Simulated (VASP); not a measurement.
A run of VASP 6.6.1 is set up as follows.

The input INCAR:

```
SYSTEM = K2Ti
PREC = Accurate
ENCUT = 600
EDIFF = 1E-6
ISMEAR = 0
SIGMA = 0.1
LREAL = .False.
LASPH = .True.
NELM = 80
ALGO = Normal
ISIF = 3
LWAVE = .False.
LCHARG = .False.
GGA = PE
IBRION = 2
NSW = 90
EDIFFG = -0.04
```

The input KPOINTS:

```
Automatic mesh
0
Gamma
  6 6 6
  0 0 0
```

The input POSCAR:

```
K2Ti
1.0
   -2.0513497660      2.0513497660      5.0322173947
    2.0513497660     -2.0513497660      5.0322173947
    2.0513497660      2.0513497660     -5.0322173947
K Ti
2 1
Direct
    0.6650000000      0.6650000000      0.0000000000
    0.3350000000      0.3350000000      0.0000000000
    0.0000000000      0.0000000000      0.0000000000
```

Potentials or basis: VASP PAW PBE potentials, release 64 (K_sv, Ti_sv).

Run with:

```console
$ cat potpaw_PBE.64/K_sv/POTCAR potpaw_PBE.64/Ti_sv/POTCAR > POTCAR
$ mpirun -np 1 vasp_std > vasp.out
```

Task: Predict the relaxed volume.

Result: 37.06 Å³/atom.

Task: Estimate the band gap on the k mesh.

Result: Zero (bands 15 and 16 overlap by 0.39 eV).

Forces on the atoms (eV/Å):
```
K    0.000  0.000  0.015
K    0.000  0.000 -0.015
Ti   0.000  0.000  0.000
```

Caveat: the volume moved by over 15 % at a fixed basis, so the end points are rough.

Cost: the PBE cell relaxation behind this (3 atoms in its input) took 22 min on one MPI rank of Intel Xeon 6975P-C (Granite Rapids). The host was shared with other jobs, which can slow a run.
